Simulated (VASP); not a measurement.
**Na3SF: single point with PBE**

Na3SF:

```
CELL_PARAMETERS angstrom
4.45277 0.00000 0.00000
0.00000 4.45277 0.00000
0.00000 0.00000 4.45277
ATOMIC_POSITIONS crystal
Na 0.00000 0.50000 0.50000
Na 0.50000 0.50000 0.00000
Na 0.50000 0.00000 0.50000
S 0.00000 0.00000 0.00000
F 0.50000 0.50000 0.50000
```

| Item | Value |
| --- | --- |
| Program | VASP 6.6.1 |
| Task | single point |
| Functional | PBE |
| Potentials or basis | VASP PAW PBE potentials, release 64 (Na_pv, S, F) |
| Cutoff | 600 eV |
| k mesh | 6 × 6 × 6 |
| Occupations | gaussian, width 0.02 eV |
| Spin | no spin polarisation |

* Pressure: 0.0 GPa
* Band gap on the k mesh: 2.35 eV (least direct gap 2.49 eV)

Levels at points of the mesh, in eV from the valence-band top:
```csv
k point,band 15,band 16,band 17,band 18,band 19,band 20
"(0.00, 0.00, 0.00)",-0.14,-0.14,-0.14,2.35,5.52,5.52
"(0.50, 0.00, 0.00)",-1.67,-0.12,-0.12,4.33,6.23,6.26
"(0.50, 0.50, 0.00)",-1.13,-1.13,0.00,4.44,5.39,7.82
"(0.50, 0.50, 0.50)",-1.04,-1.04,-1.04,5.63,5.63,5.63
```

Wall time 63 s on 1 thread of Intel Xeon 8481C (shared host), peak memory 0.22 GiB.

A k mesh can miss the band edges.
